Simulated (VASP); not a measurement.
# Si2Br3 in VASP: a series of runs

Runs on Si2Br3. Level: PBE. Tasks: single point.

Program: VASP 6.6.1. These are calculated values, not measurements. Logs are shortened: lines on timing, memory, paths and dates and some standing lists are left out, and cuts for length are marked.

## 1. The cell of the first run

It takes space group P6/mmm (No. 191, hexagonal). Conventional cell: a = 7.473 Å, b = 7.473 Å, c = 3.645 Å, α = 90.00°, β = 90.00°, γ = 120.00°. Si (site symmetry -6m2) has 6 Br at 2.82 Å and 2 Si at 3.65 Å within 3.7 Å. Br (site symmetry mmm) has 4 Si at 2.82 Å and 6 Br at 3.65 to 3.74 Å within 3.8 Å.

The cell was generated, and may not be a known phase.

## 2. Single point, PBE

The input, INCAR:

```
SYSTEM = Si2Br3
PREC = Accurate
ENCUT = 520
EDIFF = 1E-6
ISMEAR = 0
SIGMA = 0.1
LREAL = .False.
LASPH = .True.
NELM = 80
ALGO = Normal
ISIF = 2
LWAVE = .False.
LCHARG = .False.
GGA = PE
NBANDS = 22
```

The input, KPOINTS:

```
Automatic mesh
0
Gamma
  3 3 4
  0 0 0
```

The input, POSCAR:

```
Si2Br3
1.0
    7.4725797146      0.0000000000      0.0000000000
   -3.7362898573      6.4714438647      0.0000000000
    0.0000000000      0.0000000000      3.6451308465
Si Br
2 3
Direct
    0.3333333333      0.6666666667      0.5000000000
    0.6666666667      0.3333333333      0.5000000000
    0.5000000000      0.0000000000      0.0000000000
    0.0000000000      0.5000000000      0.0000000000
    0.5000000000      0.5000000000      0.0000000000
```

Potentials or basis: VASP PAW PBE potentials, release 64 (Si, Br).

Launch:

```console
$ cat potpaw_PBE.64/Si/POTCAR potpaw_PBE.64/Br/POTCAR > POTCAR
$ mpirun -np 1 vasp_std > vasp.out
```

OUTCAR:

```text
SYSTEM = Si2Br3
   PREC = Accurate
   ENCUT = 520
   EDIFF = 1E-6
   ISMEAR = 0
   LREAL = .False.
   LASPH = .True.
   NELM = 80
   ISIF = 2
   GGA = PE

 ion  position               nearest neighbor table
   1  0.333  0.667  0.500-   4 2.82   4 2.82   3 2.82   3 2.82   5 2.82   5 2.82
   2  0.667  0.333  0.500-   4 2.82   4 2.82   3 2.82   3 2.82   5 2.82   5 2.82
   3  0.500  0.000  0.000-   1 2.82   2 2.82   1 2.82   2 2.82
   4  0.000  0.500  0.000-   1 2.82   2 2.82   1 2.82   2 2.82
   5  0.500  0.500  0.000-   1 2.82   2 2.82   1 2.82   2 2.82

  LATTYP: Found a hexagonal cell.
 ALAT       =     7.4725797146
 C/A-ratio  =     0.4878008647

  Lattice vectors:

 A1 = (   7.4725797146,   0.0000000000,   0.0000000000)
 A2 = (  -3.7362898573,   6.4714438647,   0.0000000000)
 A3 = (   0.0000000000,   0.0000000000,   3.6451308465)

Analysis of symmetry for initial positions (statically):
=====================================================================
 Subroutine PRICEL returns:
 Original cell was already a primitive cell.

 Routine SETGRP: Setting up the symmetry group for a
 hexagonal supercell.

 Subroutine GETGRP returns: Found 24 space group operations
 (whereof 24 operations were pure point group operations)
 out of a pool of 24 trial point group operations.

The static configuration has the point symmetry D_6h.

Analysis of symmetry for dynamics (positions and initial velocities):
=====================================================================
 Subroutine PRICEL returns:
 Original cell was already a primitive cell.

 Routine SETGRP: Setting up the symmetry group for a
 hexagonal supercell.

 Subroutine GETGRP returns: Found 24 space group operations
 (whereof 24 operations were pure point group operations)
 out of a pool of 24 trial point group operations.

The dynamic configuration has the point symmetry D_6h.

 Subroutine INISYM returns: Found 24 space group operations
 (whereof 24 operations are pure point group operations),
 and found     1 'primitive' translations

----------------------------------------------------------------------------------------

                                     Primitive cell

  volume of cell :     176.2726

  direct lattice vectors                    reciprocal lattice vectors
     7.472579715  0.000000000  0.000000000     0.133822594  0.077262511  0.000000000
    -3.736289857  6.471443865  0.000000000     0.000000000  0.154525021  0.000000000
     0.000000000  0.000000000  3.645130846     0.000000000  0.000000000  0.274338574

  length of vectors
     7.472579715  7.472579715  3.645130846     0.154525021  0.154525021  0.274338574

  position of ions in fractional coordinates (direct lattice)
     0.333333333  0.666666667  0.500000000
     0.666666667  0.333333333  0.500000000
     0.500000000  0.000000000  0.000000000
     0.000000000  0.500000000  0.000000000
     0.500000000  0.500000000  0.000000000

  ion indices of the primitive-cell ions
   primitive index   ion index
                 1           1
                 2           2
                 3           3
                 4           4
                 5           5

----------------------------------------------------------------------------------------

 KPOINTS: Automatic mesh

Automatic generation of k-mesh.
 Grid dimensions read from file:
 generate k-points for:    3    3    4

 Generating k-lattice:

  Cartesian coordinates                     Fractional coordinates (reciprocal lattice)
     0.044607531  0.025754170  0.000000000     0.333333333  0.000000000  0.000000000
     0.000000000  0.051508340  0.000000000     0.000000000  0.333333333  0.000000000
     0.000000000  0.000000000  0.068584644     0.000000000  0.000000000  0.250000000

  Length of vectors
     0.051508340  0.051508340  0.068584644

  Shift w.r.t. Gamma in fractional coordinates (k-lattice)
     0.000000000  0.000000000  0.000000000

 Subroutine IBZKPT returns following result:
 ===========================================

 Found      9 irreducible k-points:

 Following reciprocal coordinates:
            Coordinates               Weight
  0.000000  0.000000  0.000000      1.000000
  0.333333 -0.000000  0.000000      6.000000
  0.333333  0.333333  0.000000      2.000000
  0.000000  0.000000  0.250000      2.000000
  0.333333 -0.000000  0.250000     12.000000
  0.333333  0.333333  0.250000      4.000000
  0.000000  0.000000  0.500000      1.000000
  0.333333 -0.000000  0.500000      6.000000
  0.333333  0.333333  0.500000      2.000000
   k-points           NKPTS =      9   k-points in BZ     NKDIM =      9   number of bands    NBANDS=     22
   number of dos      NEDOS =    301   number of ions     NIONS =      5
   total plane-waves  NPLWV =  87808
   dimension x,y,z NGX =    56 NGY =   56 NGZ =   28
   dimension x,y,z NGXF=   112 NGYF=  112 NGZF=   56
   ions per type =               2   3
   NGX,Y,Z   is equivalent  to a cutoff of  12.46, 12.46, 12.77 a.u.
   NGXF,Y,Z  is equivalent  to a cutoff of  24.92, 24.92, 25.54 a.u.
 SYSTEM =  Si2Br3
   PREC   = accura    normal or accurate (medium, high low for compatibility)
   ISTART =      0    job   : 0-new  1-cont  2-samecut
   ICHARG =      2    charge: 1-file 2-atom 10-const
   ISPIN  =      1    spin polarized calculation?
   LNONCOLLINEAR =      F non collinear calculations
   LSORBIT =      F    spin-orbit coupling
   LASPH  =      T    aspherical Exc in radial PAW
   ENCUT  =  520.0 eV  38.22 Ry    6.18 a.u.  13.89 13.89  6.78*2*pi/ulx,y,z
   NELM   =     80;   NELMIN=  2; NELMDL= -5     # of ELM steps
   EDIFF  = 0.1E-05   stopping-criterion for ELM
   LREAL  =      F    real-space projection
   EDIFFG = 0.1E-04   stopping-criterion for IOM
   NSW    =      0    number of steps for IOM
   IBRION =     -1    ionic relax: 0-MD 1-quasi-New 2-CG
   NFREE  =      0    steps in history (QN), initial steepest desc. (CG)
   ISIF   =      2    stress and relaxation
   ISYM   =      2    0-nonsym 1-usesym 2-fastsym
   POTIM  = 0.5000    time-step for ionic-motion
   TEBEG  =    0.0;   TEEND  =   0.0 temperature during run
   PSTRESS=    0.0 pullay stress
   NELECT =      29.0000    total number of electrons
   NUPDOWN=      -1.0000    fix difference up-down
   EMIN   =  10.00;   EMAX   =-10.00  energy-range for DOS
   EFERMI =   0.00;   METHOD = LEGACY
   ISMEAR =     0;   SIGMA  =   0.10  broadening in eV -4-tet -1-fermi 0-gaus
   EFERMI_NEDOS =   21; number of points for ismear=-14 and -15
   IALGO  =     38    algorithm
   IMIX   =      4    mixing-type and parameters
     AMIX     =   0.40;   BMIX     =  1.00
     AMIX_MAG =   1.60;   BMIX_MAG =  1.00
  volume/ion in A,a.u.               =      35.25       237.91
  Fermi-wavevector in a.u.,A,eV,Ry     =   0.897042  1.695163 10.948383  0.804683
  Thomas-Fermi vector in A             =   2.019576
   LORBIT       =      0    0 simple, 1 ext, 2 COOP (PROOUT), +10 PAW based schemes
   GGA     = PE    functional components
   LHFCALC =     F    Hartree Fock is set to
   AEXX    =    0.0000 exact exchange contribution
   IVDW    =     0    specifies the selected vdW correction
   LEPSILON=     F    determine dielectric tensor
   LRPA    =     F    only Hartree local field effects (RPA)
 non-spin polarized calculation
 Gauss-broadening in eV      SIGMA  =   0.10
  energy-cutoff  :      520.00
  volume of cell :      176.27
 maximum number of plane-waves:      4770
 NGX is ok and might be reduce to    56

 number of electron      29.0000006 magnetization

 Free energy of the ion-electron system (eV)
  ---------------------------------------------------
  ext. energy  EPLUGINS =         0.00000000
  ---------------------------------------------------
  free energy    TOTEN  =       -15.15460731 eV

  energy without entropy =      -15.13545337  energy(sigma->0) =      -15.14503034

 E-fermi :   2.0959     XC(G=0):  -7.1420

 val. band max:        1.9626224479   @ k =   0.0000   0.0000   0.0000
 cond. band min:       2.1096962442   @ k =   0.3333  -0.0000   0.2500
 fundamental gap:      0.1470737964
 Fermi energy:         2.0959429681

 k-point     1 :       0.0000    0.0000    0.0000
  band No.  band energies     occupation
      1     -14.8100      2.00000
      2     -14.2170      2.00000
      3     -14.2170      2.00000
      4      -7.6941      2.00000
      5      -4.4164      2.00000
      6      -3.5581      2.00000
[... 14 lines left out ...]
     21       5.9189      0.00000
     22       5.9527      0.00000

 k-point     2 :       0.3333   -0.0000    0.0000
  band No.  band energies     occupation
      1     -14.6996      2.00000
      2     -14.3603      2.00000
      3     -14.2179      2.00000
      4      -7.2209      2.00000
      5      -5.5857      2.00000
      6      -3.2966      2.00000
[... 14 lines left out ...]
     21       5.1628      0.00000
     22       6.3933      0.00000

 k-point     3 :       0.3333    0.3333    0.0000
  band No.  band energies     occupation
      1     -14.5377      2.00000
      2     -14.5377      2.00000
      3     -14.2189      2.00000
      4      -6.4992      2.00000
      5      -6.4992      2.00000
      6      -2.9963      2.00000
[... 14 lines left out ...]
     21       6.3020      0.00000
     22       6.3202      0.00000
[... 101 lines left out ...]
 k-point     8 :       0.3333   -0.0000    0.5000
  band No.  band energies     occupation
      1     -14.2263      2.00000
      2     -13.9761      2.00000
      3     -13.8764      2.00000
      4      -6.7413      2.00000
      5      -5.8418      2.00000
      6      -4.7098      2.00000
[... 14 lines left out ...]
     21       7.4792      0.00000
     22       7.9476      0.00000

 k-point     9 :       0.3333    0.3333    0.5000
  band No.  band energies     occupation
      1     -14.1050      2.00000
      2     -14.1050      2.00000
      3     -13.8770      2.00000
      4      -6.3715      2.00000
      5      -6.3715      2.00000
      6      -4.1244      2.00000
[... 14 lines left out ...]
     21       8.2043      0.00000
     22       8.4989      0.00000

------------------------ aborting loop because EDIFF is reached ----------------------------------------

  FORCE on cell =-STRESS in cart. coord.  units (eV):
  Direction    XX          YY          ZZ          XY          YZ          ZX
  --------------------------------------------------------------------------------------
  -------------------------------------------------------------------------------------
  Total       -0.0059319     -0.0059319     -0.0755815      0.0000000      0.0000000      0.0000000
  in kB       -0.0539167     -0.0539167     -0.6869753      0.0000000      0.0000000      0.0000000
  external PRESSURE =      -0.2649362 kB  Pullay stress =       0.0000000 kB

 VOLUME and BASIS-vectors are now :
 -----------------------------------------------------------------------------
  energy-cutoff  :      520.00
  volume of cell :      176.27
      direct lattice vectors                 reciprocal lattice vectors
     7.472579715  0.000000000  0.000000000     0.133822594  0.077262511  0.000000000
    -3.736289857  6.471443865  0.000000000     0.000000000  0.154525021  0.000000000
     0.000000000  0.000000000  3.645130846     0.000000000  0.000000000  0.274338574

 POSITION                                       TOTAL-FORCE (eV/Angst)
 -----------------------------------------------------------------------------------
     -0.00000      4.31430      1.82257        -0.000000      0.000000     -0.000000
      3.73629      2.15715      1.82257         0.000000     -0.000000      0.000000
      3.73629      0.00000      0.00000         0.000000      0.000000      0.000000
     -1.86814      3.23572      0.00000         0.000000      0.000000      0.000000
      1.86814      3.23572      0.00000         0.000000      0.000000      0.000000
 -----------------------------------------------------------------------------------
    total drift:                               -0.000000      0.000000      0.000000

  FREE ENERGIE OF THE ION-ELECTRON SYSTEM (eV)
  ---------------------------------------------------
  free  energy   TOTEN  =       -15.1546073122 eV

  energy  without entropy=      -15.1354533652  energy(sigma->0) =      -15.14503034
```

It took 36 s on 1 thread of Intel Xeon Platinum 8488C (Sapphire Rapids), shared host; peak memory 0.27 GiB.

Results:

```yaml
Free_energy: -15.1546 eV
Pressure: 0.0 GPa
Band_gap_on_the_k_mesh: zero (an odd number of electrons rules out a gap without spin polarisation)
```

Levels at points of the mesh, in eV from the Fermi level:
| k point | band 10 | band 11 | band 12 | band 13 | band 14 | band 15 | band 16 | band 17 | band 18 | band 19 |
| --- | --- | --- | --- | --- | --- | --- | --- | --- | --- | --- |
| (0.00, 0.00, 0.00) | -3.78 | -3.30 | -3.30 | -3.22 | -0.89 | -0.13 | -0.13 | 0.72 | 2.36 | 3.12 |
| (0.00, 0.00, 0.50) | -4.62 | -3.27 | -3.27 | -2.90 | -1.32 | -1.07 | -0.54 | -0.54 | 3.00 | 3.00 |

Caveat: the k points lie up to 0.43 Å⁻¹ apart, too coarse for converged energies and pressures of a metal; an odd number of electrons without spin polarisation forces a metal; a magnetic or distorted state may lie lower.

## 3. Single point, PBE

This run uses another cell than the first one, of 35.61 Å³/atom.

The input, INCAR:

```
PREC = Accurate
ENCUT = 520
EDIFF = 1E-7
ISMEAR = 0
SIGMA = 0.1
LREAL = False
LASPH = True
NELM = 100
ALGO = Normal
ISIF = 2
LWAVE = False
LCHARG = False
GGA = PE
NBANDS = 22
```

The input, KPOINTS:

```
Automatic mesh
0
Gamma
  3 3 6
```

POSCAR: that of step 2 with these lines changed.

```diff
@@ -2,5 +2,5 @@
 1.0
-    7.4725797146      0.0000000000      0.0000000000
-   -3.7362898573      6.4714438647      0.0000000000
-    0.0000000000      0.0000000000      3.6451308465
+    7.5821557576      0.0000000000      0.0000000000
+   -3.7910778788      6.5663395015      0.0000000000
+    0.0000000000      0.0000000000      3.5757524725
 Si Br
```

Potentials or basis: VASP PAW PBE potentials, release 64 (Si, Br).

Launch:

```console
$ cat potpaw_PBE.64/Si/POTCAR potpaw_PBE.64/Br/POTCAR > POTCAR
$ mpirun -np 1 vasp_std > vasp.out
```

It took 50 s on 1 thread of Intel Xeon Platinum 8488C (Sapphire Rapids), shared host; peak memory 0.28 GiB.

The run converged. Its results:

```
Free energy            : -15.1779 eV
Pressure               : 0.1 GPa
Band gap on the k mesh : zero (an odd number of electrons rules out a gap without spin polarisation)
```

Stress tensor (GPa, compression positive):
```
 0.26  0.00  0.00
 0.00  0.26  0.00
 0.00  0.00 -0.15
```

Levels at points of the mesh, in eV from the Fermi level:
| k point | band 10 | band 11 | band 12 | band 13 | band 14 | band 15 | band 16 | band 17 | band 18 | band 19 |
| --- | --- | --- | --- | --- | --- | --- | --- | --- | --- | --- |
| (0.00, 0.00, 0.00) | -4.00 | -3.43 | -3.27 | -3.27 | -0.86 | -0.28 | -0.28 | 0.85 | 2.26 | 3.06 |
| (0.00, 0.00, 0.50) | -4.70 | -3.44 | -3.44 | -3.06 | -1.62 | -1.36 | -0.72 | -0.72 | 2.78 | 2.78 |

Caveat: an odd number of electrons without spin polarisation forces a metal; a magnetic or distorted state may lie lower.

## 4. Single point, PBE

This run uses another cell than the first one, of 34.77 Å³/atom.

The input, INCAR:

```
PREC = Accurate
ENCUT = 520
EDIFF = 1E-6
ISMEAR = 0
SIGMA = 0.1
LREAL = False
LASPH = True
NELM = 80
ALGO = Normal
ISIF = 2
LWAVE = False
LCHARG = True
GGA = PE
LELF = True
LVHAR = True
NBANDS = 22
```

The input, KPOINTS:

```
Automatic mesh
0
Gamma
  6 6 2
```

The input, POSCAR:

```
Si2Br3
1.0
    7.2936967316     -0.0000000047      0.0000000000
   -3.6468483617      6.3165266594      0.0000000000
    0.0000000000      0.0000000000      3.7733306144
Si Br
2 3
Direct
    0.3333333333      0.6666666667      0.5004356940
    0.6666666667      0.3333333333      0.4995643060
    0.5000000000      0.0000000000      0.0000000000
    0.0000000000      0.5000000000      0.0000000000
    0.5000000000      0.5000000000      0.0000000000
```

Launch:

```console
$ cat potpaw_PBE.64/Si/POTCAR potpaw_PBE.64/Br/POTCAR > POTCAR
$ mpirun -np 1 vasp_std > vasp.out
```

Wall time 65 s (1 thread of Intel Xeon Platinum 8488C (Sapphire Rapids), shared host); peak memory 0.26 GiB.

The run converged. Its results:

```yaml
Free_energy: -14.8923 eV
Pressure: 0.1 GPa
Band_gap_on_the_k_mesh: zero (an odd number of electrons rules out a gap without spin polarisation)
```

Stress tensor (GPa, compression positive):
```
 0.14  0.00  0.00
 0.00  0.14  0.00
 0.00  0.00 -0.04
```

Levels at points of the mesh, in eV from the Fermi level:
| k point | band 10 | band 11 | band 12 | band 13 | band 14 | band 15 | band 16 | band 17 | band 18 | band 19 |
| --- | --- | --- | --- | --- | --- | --- | --- | --- | --- | --- |
| (0.00, 0.00, 0.00) | -3.37 | -3.32 | -3.32 | -2.84 | -1.06 | -0.04 | -0.04 | 0.47 | 2.50 | 3.09 |
| (0.50, 0.00, 0.00) | -3.79 | -3.32 | -3.31 | -3.09 | -2.08 | 0.46 | 1.50 | 1.66 | 1.96 | 2.57 |
| (0.00, 0.00, 0.50) | -4.46 | -2.93 | -2.93 | -2.60 | -0.89 | -0.57 | -0.35 | -0.35 | 3.22 | 3.22 |
| (0.50, 0.00, 0.50) | -3.95 | -3.81 | -3.48 | -2.97 | -2.76 | -0.04 | 1.46 | 1.66 | 1.85 | 2.37 |

Caveat: the k points lie up to 0.83 Å⁻¹ apart, too coarse for converged energies and pressures of a metal; an odd number of electrons without spin polarisation forces a metal; a magnetic or distorted state may lie lower.

## 5. The runs side by side

| cell | k mesh | gap on the mesh (eV) | pressure (GPa) |
| --- | --- | --- | --- |
| a = 7.473, b = 7.473, c = 3.645 Å, angles 90.0, 90.0, 120.0°, 5 atoms, atomic positions A | 3 × 3 × 4 | none | 0.0 |
| a = 7.582, b = 7.582, c = 3.576 Å, angles 90.0, 90.0, 120.0°, 5 atoms, atomic positions A | 3 × 3 × 6 | none | 0.1 |
| a = 7.294, b = 7.294, c = 3.773 Å, angles 90.0, 90.0, 120.0°, 5 atoms, atomic positions B | 6 × 6 × 2 | none | 0.1 |

Alike in all rows: task single point; level PBE; potentials or basis VASP PAW PBE potentials, release 64 (Si, Br); no spin polarisation; cutoff (eV) 520; smearing gaussian 0.1 eV.

Caveats: some runs use coarse meshes; an odd number of electrons without spin polarisation forces a metal; a magnetic or distorted state may lie lower.

Total energies depend on the potentials used, so only differences within one code and one set of settings carry meaning.

The gap in the log of VASP goes by the Fermi energy; the results here count the filled bands.